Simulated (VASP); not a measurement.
Ir:

```xyz
1
Lattice="0.0000 1.9156 1.9156 1.9156 0.0000 1.9156 1.9156 1.9156 0.0000" Properties=species:S:1:pos:R:3 pbc="T T T"
Ir    0.0000    0.0000    0.0000
```

Base run:

```yaml
Program: VASP 6.6.1
Functional: PBE
Potentials_or_basis: VASP PAW PBE potentials, release 64 (Ir)
Cutoff: 500 eV
k_mesh: 24 × 24 × 24
Occupations: gaussian, width 0.1 eV
Spin: no spin polarisation
```

Its results: band gap on the k mesh zero (an odd number of electrons rules out a gap without spin polarisation); pressure 12.2 GPa.

Task: The run is repeated on the same cell with these changes: k mesh from 24 × 24 × 24 to 6 × 6 × 6. What comes out?

Result: Band gap on the k mesh zero (an odd number of electrons rules out a gap without spin polarisation); pressure 13.0 GPa.

Caveats: some runs use coarse meshes; spin-orbit coupling is left out, which moves the levels of the heavy elements; the cell stands under pressure (at least some runs).

Cost: of two timed runs behind this (PBE single point), the shorter took 3.8 s of wall time and the longer 63 s, on one MPI rank of Intel Xeon (Emerald Rapids). Launch command: `mpirun -np 1 vasp_std > vasp.out`. The hosts were shared with other jobs.
